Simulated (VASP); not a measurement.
# Cu2O (Cuprite) (Cmme) in VASP: single point with PBE

Aim: the single point of Cu2O (Cuprite) with PBE.

Program: VASP 6.6.1. These are calculated values, not measurements. Logs are shortened: lines on timing, memory, paths and dates and some standing lists are left out, and cuts for length are marked.

## Step 1: The cell of the first run

The structure is orthorhombic, space group Cmme (No. 67). The conventional cell has a = 5.904 Å, b = 6.145 Å, c = 4.260 Å, α = 90.00°, β = 90.00°, γ = 90.00°. Cu (site symmetry 2/m) has 2 O at 1.82 Å within 2.4 Å. Within 2.5 Å of Cu (site symmetry 2/m) lie 2 O at 1.87 Å. O (site symmetry mm2) has 4 Cu at 1.82 to 1.87 Å within 2.4 Å.

## Step 2: Single point, PBE

File INCAR:

```
PREC = Accurate
ENCUT = 520
EDIFF = 1E-6
ISMEAR = -1
SIGMA = 0.05
LREAL = False
LASPH = True
NELM = 80
ALGO = Normal
ISIF = 2
LWAVE = False
LCHARG = True
GGA = PE
LELF = True
LVHAR = True
NBANDS = 37
```

File KPOINTS:

```
regular mesh
0
Gamma
  5 5 5
```

File POSCAR:

```
Cu2O
1.0
    4.2600000000      0.0852000000      0.0000000000
    0.0852000000      4.2600000000      0.0000000000
    0.0000000000      0.0000000000      4.2600000000
Cu O
4 2
Direct
    0.7500000000      0.2500000000      0.7500000000
    0.7500000000      0.7500000000      0.2500000000
    0.2500000000      0.7500000000      0.7500000000
    0.2500000000      0.2500000000      0.2500000000
    0.5000000000      0.5000000000      0.5000000000
    0.0000000000      0.0000000000      0.0000000000
```

Potentials or basis: VASP PAW PBE potentials, release 64 (Cu, O).

Command:

```bash
$ cat potpaw_PBE.64/Cu/POTCAR potpaw_PBE.64/O/POTCAR > POTCAR
$ mpirun -np 1 vasp_std > vasp.out
```

OUTCAR:

```text
PREC = Accurate
   ENCUT = 520
   EDIFF = 1E-6
   ISMEAR = -1
   LREAL = False
   LASPH = True
   NELM = 80
   ISIF = 2
   GGA = PE

 ion  position               nearest neighbor table
   1  0.750  0.250  0.750-   5 1.82   6 1.82
   2  0.750  0.750  0.250-   5 1.87   6 1.87
   3  0.250  0.750  0.750-   5 1.82   6 1.82
   4  0.250  0.250  0.250-   5 1.87   6 1.87
   5  0.500  0.500  0.500-   1 1.82   3 1.82   2 1.87   4 1.87
   6  0.000  0.000  0.000-   1 1.82   3 1.82   2 1.87   4 1.87

  LATTYP: Found a base centered orthorhombic cell.
 ALAT       =     5.9040587802
 B/A-ratio  =     1.0408163265
 C/A-ratio  =     0.7215375318

  Lattice vectors:

 A1 = (  -0.0852000000,  -4.2600000000,   0.0000000000)
 A2 = (   4.2600000000,   0.0852000000,   0.0000000000)
 A3 = (   0.0000000000,   0.0000000000,   4.2600000000)

Analysis of symmetry for initial positions (statically):
=====================================================================
 Subroutine PRICEL returns:
 Original cell was already a primitive cell.

 Routine SETGRP: Setting up the symmetry group for a
 base centered orthorhombic supercell.

 Subroutine GETGRP returns: Found  8 space group operations
 (whereof  4 operations were pure point group operations)
 out of a pool of  8 trial point group operations.

The static configuration has the point symmetry C_2v.
 The point group associated with its full space group is D_2h.

Analysis of symmetry for dynamics (positions and initial velocities):
=====================================================================
 Subroutine PRICEL returns:
 Original cell was already a primitive cell.

 Routine SETGRP: Setting up the symmetry group for a
 base centered orthorhombic supercell.

 Subroutine GETGRP returns: Found  8 space group operations
 (whereof  4 operations were pure point group operations)
 out of a pool of  8 trial point group operations.

The dynamic configuration has the point symmetry C_2v.
 The point group associated with its full space group is D_2h.

 Subroutine INISYM returns: Found  8 space group operations
 (whereof  4 operations are pure point group operations),
 and found     1 'primitive' translations

----------------------------------------------------------------------------------------

                                     Primitive cell

  volume of cell :      77.2779

  direct lattice vectors                    reciprocal lattice vectors
     4.260000000  0.085200000  0.000000000     0.234835718 -0.004696714  0.000000000
     0.085200000  4.260000000  0.000000000    -0.004696714  0.234835718  0.000000000
     0.000000000  0.000000000  4.260000000     0.000000000  0.000000000  0.234741784

  length of vectors
     4.260851915  4.260851915  4.260000000     0.234882681  0.234882681  0.234741784

  position of ions in fractional coordinates (direct lattice)
     0.750000000  0.250000000  0.750000000
     0.750000000  0.750000000  0.250000000
     0.250000000  0.750000000  0.750000000
     0.250000000  0.250000000  0.250000000
     0.500000000  0.500000000  0.500000000
     0.000000000  0.000000000  0.000000000

  ion indices of the primitive-cell ions
   primitive index   ion index
                 1           1
                 2           2
                 3           3
                 4           4
                 5           5
                 6           6

----------------------------------------------------------------------------------------

 KPOINTS: regular mesh

Automatic generation of k-mesh.
 Grid dimensions read from file:
 generate k-points for:    5    5    5

 Generating k-lattice:

  Cartesian coordinates                     Fractional coordinates (reciprocal lattice)
     0.046967144 -0.000939343  0.000000000     0.200000000 -0.000000000  0.000000000
    -0.000939343  0.046967144  0.000000000    -0.000000000  0.200000000  0.000000000
     0.000000000  0.000000000  0.046948357     0.000000000  0.000000000  0.200000000

  Length of vectors
     0.046976536  0.046976536  0.046948357

  Shift w.r.t. Gamma in fractional coordinates (k-lattice)
     0.000000000  0.000000000  0.000000000

 Subroutine IBZKPT returns following result:
 ===========================================

 Found     27 irreducible k-points:

 Following reciprocal coordinates:
            Coordinates               Weight
  0.000000  0.000000  0.000000      1.000000
  0.200000  0.000000  0.000000      4.000000
  0.400000  0.000000  0.000000      4.000000
  0.200000  0.200000  0.000000      2.000000
  0.400000  0.200000  0.000000      4.000000
 -0.400000  0.200000  0.000000      4.000000
[... 16 lines left out ...]
  0.400000  0.200000  0.400000      8.000000
 -0.400000  0.200000  0.400000      8.000000
 [... further k-points ...]
   k-points           NKPTS =     27   k-points in BZ     NKDIM =     27   number of bands    NBANDS=     37
   number of dos      NEDOS =    301   number of ions     NIONS =      6
   total plane-waves  NPLWV =  32768
   dimension x,y,z NGX =    32 NGY =   32 NGZ =   32
   dimension x,y,z NGXF=    64 NGYF=   64 NGZF=   64
   ions per type =               4   2
   NGX,Y,Z   is equivalent  to a cutoff of  12.49, 12.49, 12.49 a.u.
   NGXF,Y,Z  is equivalent  to a cutoff of  24.97, 24.97, 24.98 a.u.
 SYSTEM =  unknown system
   PREC   = accura    normal or accurate (medium, high low for compatibility)
   ISTART =      0    job   : 0-new  1-cont  2-samecut
   ICHARG =      2    charge: 1-file 2-atom 10-const
   ISPIN  =      1    spin polarized calculation?
   LNONCOLLINEAR =      F non collinear calculations
   LSORBIT =      F    spin-orbit coupling
   LASPH  =      T    aspherical Exc in radial PAW
   ENCUT  =  520.0 eV  38.22 Ry    6.18 a.u.   7.92  7.92  7.92*2*pi/ulx,y,z
   NELM   =     80;   NELMIN=  2; NELMDL= -5     # of ELM steps
   EDIFF  = 0.1E-05   stopping-criterion for ELM
   LREAL  =      F    real-space projection
   EDIFFG = 0.1E-04   stopping-criterion for IOM
   NSW    =      0    number of steps for IOM
   IBRION =     -1    ionic relax: 0-MD 1-quasi-New 2-CG
   NFREE  =      0    steps in history (QN), initial steepest desc. (CG)
   ISIF   =      2    stress and relaxation
   ISYM   =      2    0-nonsym 1-usesym 2-fastsym
   POTIM  = 0.5000    time-step for ionic-motion
   TEBEG  =    0.0;   TEEND  =   0.0 temperature during run
   PSTRESS=    0.0 pullay stress
   NELECT =      56.0000    total number of electrons
   NUPDOWN=      -1.0000    fix difference up-down
   EMIN   =  10.00;   EMAX   =-10.00  energy-range for DOS
   EFERMI =   0.00;   METHOD = LEGACY
   ISMEAR =    -1;   SIGMA  =   0.05  broadening in eV -4-tet -1-fermi 0-gaus
   EFERMI_NEDOS =   21; number of points for ismear=-14 and -15
   IALGO  =     38    algorithm
   IMIX   =      4    mixing-type and parameters
     AMIX     =   0.40;   BMIX     =  1.00
     AMIX_MAG =   1.60;   BMIX_MAG =  1.00
  volume/ion in A,a.u.               =      12.88        86.92
  Fermi-wavevector in a.u.,A,eV,Ry     =   1.470458  2.778762 29.419135  2.162245
  Thomas-Fermi vector in A             =   2.585712
   LORBIT       =      0    0 simple, 1 ext, 2 COOP (PROOUT), +10 PAW based schemes
   GGA     = PE    functional components
   LHFCALC =     F    Hartree Fock is set to
   AEXX    =    0.0000 exact exchange contribution
   IVDW    =     0    specifies the selected vdW correction
   LEPSILON=     F    determine dielectric tensor
   LRPA    =     F    only Hartree local field effects (RPA)
 non-spin polarized calculation
  energy-cutoff  :      520.00
  volume of cell :       77.28
 maximum number of plane-waves:      2096
   NGX = 15   NGY = 15   NGZ = 15

 number of electron      56.0000110 magnetization

 Free energy of the ion-electron system (eV)
  ---------------------------------------------------
  ext. energy  EPLUGINS =         0.00000000
  ---------------------------------------------------
  free energy    TOTEN  =       -27.22252288 eV

  energy without entropy =      -27.22241119  energy(sigma->0) =      -27.22246704

 E-fermi :   5.0924     XC(G=0): -11.0471

 val. band max:        4.8066024833   @ k =   0.0000   0.0000   0.0000
 cond. band min:       5.3214083607   @ k =   0.0000   0.0000   0.0000
 fundamental gap:      0.5148058774
 Fermi energy:         5.0923969590

 k-point     1 :       0.0000    0.0000    0.0000
  band No.  band energies     occupation
      1     -15.3893      2.00000
      2     -14.6455      2.00000
      3      -2.5451      2.00000
      4      -2.4798      2.00000
      5      -2.4054      2.00000
      6      -0.0889      2.00000
[... 29 lines left out ...]
     36      14.1117      0.00000
     37      14.4448      0.00000

 k-point     2 :       0.2000    0.0000    0.0000
  band No.  band energies     occupation
      1     -15.3174      2.00000
      2     -14.7153      2.00000
      3      -2.4156      2.00000
      4      -2.3329      2.00000
      5      -2.2878      2.00000
      6      -0.7590      2.00000
[... 29 lines left out ...]
     36      13.3497      0.00000
     37      13.4322      0.00000

 k-point     3 :       0.4000    0.0000    0.0000
  band No.  band energies     occupation
      1     -15.1298      2.00000
      2     -14.8995      2.00000
      3      -2.0660      2.00000
      4      -1.9701      2.00000
      5      -1.9573      2.00000
      6      -1.4968      2.00000
[... 29 lines left out ...]
     36      12.5898      0.00000
     37      12.9870      0.00000

 k-point     4 :       0.2000    0.2000    0.0000
  band No.  band energies     occupation
      1     -15.2725      2.00000
      2     -14.7514      2.00000
      3      -2.5767      2.00000
      4      -2.2559      2.00000
      5      -1.9606      2.00000
      6      -1.2317      2.00000
[... 29 lines left out ...]
     36      13.9030      0.00000
     37      13.9144      0.00000
[... 683 lines left out ...]
      1     -15.1295      2.00000
      2     -14.8701      2.00000
      3      -2.4015      2.00000
      4      -2.1862      2.00000
      5      -2.0121      2.00000
      6      -1.2274      2.00000
[... 29 lines left out ...]
     36      14.8822      0.00000
     37      15.0627      0.00000

 k-point    23 :       0.4000    0.2000    0.4000
  band No.  band energies     occupation
      1     -15.1296      2.00000
      2     -14.8458      2.00000
      3      -2.5129      2.00000
      4      -2.4066      2.00000
      5      -1.9795      2.00000
      6      -1.0682      2.00000
[... 29 lines left out ...]
     36      14.5222      0.00000
     37      15.2597      0.00000

 k-point    24 :      -0.4000    0.2000    0.4000
  band No.  band energies     occupation
      1     -15.1093      2.00000
      2     -14.8667      2.00000
      3      -2.4987      2.00000
      4      -2.4415      2.00000
      5      -1.9597      2.00000
      6      -1.0824      2.00000
[... 29 lines left out ...]
     36      14.6135      0.00000
     37      15.5594      0.00000

 [... further k-points ...]

------------------------ aborting loop because EDIFF is reached ----------------------------------------

  FORCE on cell =-STRESS in cart. coord.  units (eV):
  Direction    XX          YY          ZZ          XY          YZ          ZX
  --------------------------------------------------------------------------------------
  -------------------------------------------------------------------------------------
  Total        2.0981881      2.0981881      2.1289898     -1.4167880      0.0000000      0.0000000
  in kB       43.5010716     43.5010716     44.1396745    -29.3738182      0.0000000      0.0000000
  external PRESSURE =      43.7139392 kB  Pullay stress =       0.0000000 kB

 VOLUME and BASIS-vectors are now :
 -----------------------------------------------------------------------------
  energy-cutoff  :      520.00
  volume of cell :       77.28
      direct lattice vectors                 reciprocal lattice vectors
     4.260000000  0.085200000  0.000000000     0.234835718 -0.004696714  0.000000000
     0.085200000  4.260000000  0.000000000    -0.004696714  0.234835718  0.000000000
     0.000000000  0.000000000  4.260000000     0.000000000  0.000000000  0.234741784

 POSITION                                       TOTAL-FORCE (eV/Angst)
 -----------------------------------------------------------------------------------
      3.21630      1.12890      3.19500         0.000000      0.000000      0.000000
      3.25890      3.25890      1.06500         0.000000      0.000000      0.000000
      1.12890      3.21630      3.19500         0.000000      0.000000      0.000000
      1.08630      1.08630      1.06500         0.000000      0.000000      0.000000
      2.17260      2.17260      2.13000        -0.000000      0.000000     -0.664405
      0.00000      0.00000      0.00000         0.000000     -0.000000      0.664405
 -----------------------------------------------------------------------------------
    total drift:                               -0.000000      0.000000      0.000000

  FREE ENERGIE OF THE ION-ELECTRON SYSTEM (eV)
  ---------------------------------------------------
  free  energy   TOTEN  =       -27.2225228792 eV

  energy  without entropy=      -27.2224111923  energy(sigma->0) =      -27.22246704
```

It took 72 s on 1 thread of AMD EPYC 7R43 (Zen 3), shared host; peak memory 0.18 GiB.

Results:

- Free energy: -27.2225 eV
- Pressure: 4.4 GPa
- Largest force: 0.664 eV/Å
- Band gap on the k mesh: 0.51 eV, direct

Forces on the atoms (eV/Å):
```
Cu   0.000  0.000  0.000
Cu   0.000  0.000  0.000
Cu   0.000  0.000  0.000
Cu   0.000  0.000  0.000
O    0.000  0.000 -0.664
O    0.000  0.000  0.664
```

Levels at points of the mesh, in eV from the valence-band top:
```csv
k point,band 25,band 26,band 27,band 28,band 29,band 30,band 31,band 32
"(0.00, 0.00, 0.00)",-1.57,-0.05,-0.03,0.00,0.51,1.22,1.23,7.72
```

A k mesh can miss the band edges. As with any semilocal functional, this PBE gap is likely too small.
